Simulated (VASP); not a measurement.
# Ga2F3 (P-3m1) in VASP: relaxation of cell and atoms with PBE

Aim: the relaxation of cell and atoms of Ga2F3 with PBE.

Everything below comes from runs of VASP 6.6.1. Logs are shortened: lines on timing, memory, paths and dates and some standing lists are left out, and cuts for length are marked.

## 1. The cell of the first run

Symmetry: P-3m1, No. 164, trigonal system. The conventional cell has a = 4.205 Å, b = 4.205 Å, c = 4.761 Å, α = 90.00°, β = 90.00°, γ = 120.00°. Within 2.7 Å of Ga (site symmetry 3m) lie 7 F at 1.94 to 2.63 Å. Within 3.4 Å of F (site symmetry -3m) lie 6 Ga at 2.59 Å and 6 F at 3.09 Å. Within 2.7 Å of F (site symmetry 3m) lie 4 Ga at 1.94 to 2.63 Å and 3 F at 2.60 Å.

## 2. Relaxation of cell and atoms, PBE

Contents of INCAR:

```
PREC = Accurate
ENCUT = 600
EDIFF = 1E-7
ISMEAR = 0
SIGMA = 0.1
LREAL = F
LASPH = T
NELM = 100
ALGO = Normal
ISIF = 3
LWAVE = F
LCHARG = F
GGA = PE
IBRION = 2
NSW = 100
EDIFFG = -0.01
```

Contents of KPOINTS:

```
regular mesh
0
Gamma
  12 12 8
```

Contents of POSCAR:

```
Ga2F3
1.0
    4.2048272829      0.0000000000      0.0000000000
   -2.1024136415      3.6414872455      0.0000000000
    0.0000000000      0.0000000000      4.7612699131
Ga F
2 3
Direct
    0.3333333333      0.6666666667      0.1907517113
    0.6666666667      0.3333333333      0.8092482887
    0.0000000000      0.0000000000      0.0000000000
    0.3333333333      0.6666666667      0.5974423320
    0.6666666667      0.3333333333      0.4025576680
```

Potentials or basis: VASP PAW PBE potentials, release 64 (Ga_d, F).

Launch:

```sh
> cat potpaw_PBE.64/Ga_d/POTCAR potpaw_PBE.64/F/POTCAR > POTCAR
> mpirun -np 1 vasp_std > vasp.out
```

OUTCAR:

```text
PREC = Accurate
   ENCUT = 600
   EDIFF = 1E-7
   ISMEAR = 0
   LREAL = F
   LASPH = T
   NELM = 100
   ISIF = 3
   GGA = PE
   IBRION = 2
   NSW = 100
   EDIFFG = -0.01

 ion  position               nearest neighbor table
   1  0.333  0.667  0.191-   4 1.94
   2  0.667  0.333  0.809-   5 1.94
   3  0.000  0.000  0.000-
   4  0.333  0.667  0.597-   1 1.94
   5  0.667  0.333  0.403-   2 1.94

  LATTYP: Found a hexagonal cell.
 ALAT       =     4.2048272829
 C/A-ratio  =     1.1323342418

  Lattice vectors:

 A1 = (   4.2048272829,   0.0000000000,   0.0000000000)
 A2 = (  -2.1024136415,   3.6414872455,   0.0000000000)
 A3 = (   0.0000000000,   0.0000000000,   4.7612699131)

Analysis of symmetry for initial positions (statically):
=====================================================================
 Subroutine PRICEL returns:
 Original cell was already a primitive cell.

 Routine SETGRP: Setting up the symmetry group for a
 hexagonal supercell.

 Subroutine GETGRP returns: Found 12 space group operations
 (whereof 12 operations were pure point group operations)
 out of a pool of 24 trial point group operations.

The static configuration has the point symmetry D_3d.

Analysis of symmetry for dynamics (positions and initial velocities):
=====================================================================
 Subroutine PRICEL returns:
 Original cell was already a primitive cell.

 Routine SETGRP: Setting up the symmetry group for a
 hexagonal supercell.

 Subroutine GETGRP returns: Found 12 space group operations
 (whereof 12 operations were pure point group operations)
 out of a pool of 24 trial point group operations.

The dynamic configuration has the point symmetry D_3d.

 Subroutine INISYM returns: Found 12 space group operations
 (whereof 12 operations are pure point group operations),
 and found     1 'primitive' translations

----------------------------------------------------------------------------------------

                                     Primitive cell

  volume of cell :      72.9037

  direct lattice vectors                    reciprocal lattice vectors
[... 111 lines left out ...]
   IMIX   =      4    mixing-type and parameters
     AMIX     =   0.40;   BMIX     =  1.00
     AMIX_MAG =   1.60;   BMIX_MAG =  1.00
  volume/ion in A,a.u.               =      14.58        98.40
  Fermi-wavevector in a.u.,A,eV,Ry     =   1.414244  2.672533 27.212805  2.000085
  Thomas-Fermi vector in A             =   2.535806
   LORBIT       =      0    0 simple, 1 ext, 2 COOP (PROOUT), +10 PAW based schemes
   GGA     = PE    functional components
   LHFCALC =     F    Hartree Fock is set to
   AEXX    =    0.0000 exact exchange contribution
   IVDW    =     0    specifies the selected vdW correction
   LEPSILON=     F    determine dielectric tensor
   LRPA    =     F    only Hartree local field effects (RPA)
 conjugate gradient relaxation of ions
 non-spin polarized calculation
 Gauss-broadening in eV      SIGMA  =   0.10
  energy-cutoff  :      600.00
  volume of cell :       72.90
 maximum number of plane-waves:      2461
 NGX is ok and might be reduce to    36

--------------------------------------- Ionic step        1  -------------------------------------------

 number of electron      47.0000022 magnetization

 Free energy of the ion-electron system (eV)
  ---------------------------------------------------
  ext. energy  EPLUGINS =         0.00000000
  ---------------------------------------------------
  free energy    TOTEN  =       -19.32592925 eV

  energy without entropy =      -19.31537522  energy(sigma->0) =      -19.32065223

------------------------ aborting loop because EDIFF is reached ----------------------------------------

  FORCE on cell =-STRESS in cart. coord.  units (eV):
  Direction    XX          YY          ZZ          XY          YZ          ZX
  --------------------------------------------------------------------------------------
  -------------------------------------------------------------------------------------
  Total       -0.1178495     -0.1178495      0.2473475      0.0000000     -0.0000000     -0.0000000
  in kB       -2.5899335     -2.5899335      5.4358617      0.0000000     -0.0000000     -0.0000000
  external PRESSURE =       0.0853316 kB  Pullay stress =       0.0000000 kB
[... 98 lines left out ...]
  FREE ENERGIE OF THE ION-ELECTRON SYSTEM (eV)
  ---------------------------------------------------
  free  energy   TOTEN  =       -19.3269482550 eV

  energy  without entropy=      -19.3163482520  energy(sigma->0) =      -19.32164825

[... ionic steps 4 to 10 ...]

--------------------------------------- Ionic step       11  -------------------------------------------

 number of electron      47.0000010 magnetization

------------------------ aborting loop because EDIFF is reached ----------------------------------------
[... 73 lines left out ...]
--------------------------------------- Ionic step       13  -------------------------------------------

 number of electron      47.0000004 magnetization

 Free energy of the ion-electron system (eV)
  ---------------------------------------------------
  ext. energy  EPLUGINS =         0.00000000
  ---------------------------------------------------
  free energy    TOTEN  =       -19.32922324 eV

  energy without entropy =      -19.31659737  energy(sigma->0) =      -19.32291030

 E-fermi :   2.3116     XC(G=0):  -9.9213

 val. band max:        2.3009440645   @ k =  -0.0833   0.4167   0.2500
 cond. band min:       2.3164686826   @ k =   0.2500   0.2500   0.5000
 fundamental gap:      0.0155246181
 Fermi energy:         2.3116035328

 k-point     1 :       0.0000    0.0000    0.0000
  band No.  band energies     occupation
      1     -21.2123      2.00000
      2     -20.4689      2.00000
      3     -19.9915      2.00000
      4     -11.9950      2.00000
      5     -11.9950      2.00000
      6     -11.9865      2.00000
[... 733 lines left out ...]
     27       8.0338      0.00000
     28       8.7720      0.00000

 [... further k-points ...]

------------------------ aborting loop because EDIFF is reached ----------------------------------------

  FORCE on cell =-STRESS in cart. coord.  units (eV):
  Direction    XX          YY          ZZ          XY          YZ          ZX
  --------------------------------------------------------------------------------------
  -------------------------------------------------------------------------------------
  Total        0.0340590      0.0340590      0.0342846     -0.0000000      0.0000000     -0.0000000
  in kB        0.7548314      0.7548314      0.7598316     -0.0000000      0.0000000     -0.0000000
  external PRESSURE =       0.7564981 kB  Pullay stress =       0.0000000 kB
[... 20 lines left out ...]
  FREE ENERGIE OF THE ION-ELECTRON SYSTEM (eV)
  ---------------------------------------------------
  free  energy   TOTEN  =       -19.3292232353 eV

  energy  without entropy=      -19.3165973734  energy(sigma->0) =      -19.32291030

 reached required accuracy - stopping structural energy minimisation
```

It took 60 min on 1 thread of Intel Xeon 8259CL, shared host; peak memory 0.42 GiB.

What came out:

- Free energy: -19.3292 eV
- Relaxed volume: 14.46 Å³/atom
- Relaxed cell: a = 4.159 Å, b = 4.159 Å, c = 4.826 Å, α = 90.00°, β = 90.00°, γ = 120.00°
- Space group after relaxing (to 0.1 Å): P-3m1 (No. 164)
- Energy gained by relaxing: 0.7 meV/atom
- Ionic steps: 13
- Pressure after relaxing: 0.1 GPa
- Largest force after relaxing: 0.007 eV/Å
- Band gap on the k mesh: zero (an odd number of electrons rules out a gap without spin polarisation)

Forces in eV/Å, atoms in the order of the input:
```
Ga   0.000  0.000  0.007
Ga   0.000  0.000 -0.007
F    0.000  0.000  0.000
F    0.000  0.000 -0.001
F    0.000  0.000  0.001
```

The path:
```
step  energy change (eV)  largest force (eV/Å)  pressure (GPa)  volume (Å³)
   1              0.0000                0.0899            0.01        72.90
   2             -0.0010                0.0457           -0.32        72.91
   3             -0.0010                0.0324           -0.29        72.91
   4             -0.0015                0.0329           -0.11        72.64
   5             -0.0017                0.0333            0.09        72.35
   6             -0.0019                0.0275            0.08        72.36
   7             -0.0025                0.0107            0.06        72.38
   8             -0.0026                0.0231            0.04        72.42
   9             -0.0027                0.0110            0.05        72.41
  10             -0.0029                0.0255           -0.10        72.49
  11             -0.0029                0.0267           -0.11        72.49
  12             -0.0031                0.0207           -0.06        72.44
  13             -0.0033                0.0066            0.08        72.29
```

Final structure:
```
Ga F
1.0
     4.15918    0.00000    0.00000
    -2.07959    3.60196    0.00000
     0.00000    0.00000    4.82555
Ga F
2 3
Direct
  0.33333 0.66667 0.19607
  0.66667 0.33333 0.80393
  0.00000 0.00000 0.00000
  0.33333 0.66667 0.60379
  0.66667 0.33333 0.39621
```

Caveat: an odd number of electrons without spin polarisation forces a metal; a magnetic or distorted state may lie lower.
